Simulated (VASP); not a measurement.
Wanted: the native input for a VASP 6.6.1 run.

```yaml
Task: single point
Functional: LDA
Potentials_or_basis: VASP PAW LDA potentials, release 64 (C)
Cutoff: 520 eV
k_mesh: 18 × 18 × 1
Occupations: gaussian, width 0.03 eV
Spin: no spin polarisation
Dipole_correction: yes
Further_INCAR_settings: ALGO = Normal; EDIFF = 1e-06; NBANDS = 11; NELMDL = -8
```

The structure of C lies in POSCAR:

```
C
1.0
    2.4444568839      0.0000000000      0.0000000000
   -1.2222284420      2.1169617600      0.0000000000
    0.0000000000      0.0000000000     23.8000000000
C
2
Direct
    0.3333333333      0.6666666667      0.2941176471
    0.6666666667      0.3333333333      0.2941176471
```

One way to write it, as run:

INCAR

```
ALGO = Normal
DIPOL = 0.5 0.5 0.294
EDIFF = 1E-6
ENCUT = 520
GGA = CA
GGA_COMPAT = F
IDIPOL = 3
ISIF = 2
ISMEAR = 0
LASPH = T
LCHARG = F
LDIPOL = T
LREAL = F
LWAVE = F
NBANDS = 11
NELM = 120
NELMDL = -8
PREC = Accurate
SIGMA = 0.03
```

KPOINTS

```
k-points
0
Gamma
  18 18 1
```

Potentials or basis: VASP PAW LDA potentials, release 64 (C).

Launch:

```console
$ cat potpaw_LDA.64/C/POTCAR > POTCAR
$ mpirun -np 1 vasp_std > vasp.out
```

Results of the run:

* Band gap on the k mesh: zero (filled and empty bands touch)

It took 71 s on 1 thread of Intel Xeon 8481C (shared host), peak memory 0.2 GiB.
